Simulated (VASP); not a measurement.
Write the native input for VASP 6.6.1 that does the following.

```yaml
Task: single point
Functional: PBE
Dispersion: D3(BJ)
Potentials_or_basis: VASP PAW PBE potentials, release 64 (P, Ga_d)
Cutoff: 400 eV
k_mesh: 9 × 9 × 1
Occupations: gaussian, width 0.05 eV
Spin: no spin polarisation
Dipole_correction: yes
Further_INCAR_settings: ALGO = Normal; EDIFF = 1e-06; NBANDS = 26; NELMDL = -8
```

The structure of GaP lies in POSCAR:

```
GaP
1.0
    3.8511296008      0.0000000000      0.0000000000
   -1.9255648004      3.3351760676      0.0000000000
    0.0000000000      0.0000000000     17.9305426897
P Ga
2 2
Direct
    0.0000000000      0.0000000000      0.3903953227
    0.3333333333      0.6666666667      0.5773405252
    0.3333333333      0.6666666667      0.4342371936
    0.6666666667      0.3333333333      0.6095096305
```

One way to write it, as run:

INCAR

```
SYSTEM = GaP
ALGO = Normal ; DIPOL = 0.5 0.5 0.503
EDIFF = 1E-6 ; ENCUT = 400
GGA = PE ; GGA_COMPAT = .FALSE.
IDIPOL = 3 ; ISIF = 2
ISMEAR = 0 ; IVDW = 12
LASPH = .TRUE. ; LCHARG = .FALSE.
LDIPOL = .TRUE. ; LREAL = .FALSE.
LWAVE = .FALSE. ; NBANDS = 26
NELM = 120 ; NELMDL = -8
PREC = Accurate ; SIGMA = 0.05
```

KPOINTS

```
k-points
0
G
  9 9 1
  0 0 0
```

Potentials or basis: VASP PAW PBE potentials, release 64 (P, Ga_d).

The run is started by

```console
$ cat potpaw_PBE.64/P/POTCAR potpaw_PBE.64/Ga_d/POTCAR > POTCAR
$ mpirun -np 1 vasp_std > vasp.out
```

Results of the run:

The largest force is 0.764 eV/Å, the band gap on the k mesh is 0.06 eV (least direct gap 0.43 eV) and the dispersion energy per atom is -0.207 eV.

Caveat: semilocal functionals underestimate gaps, and a narrow one can read as zero.

Wall time 92 s on 1 thread of Intel Xeon 8481C, on a shared host, peak memory 0.31 GiB.
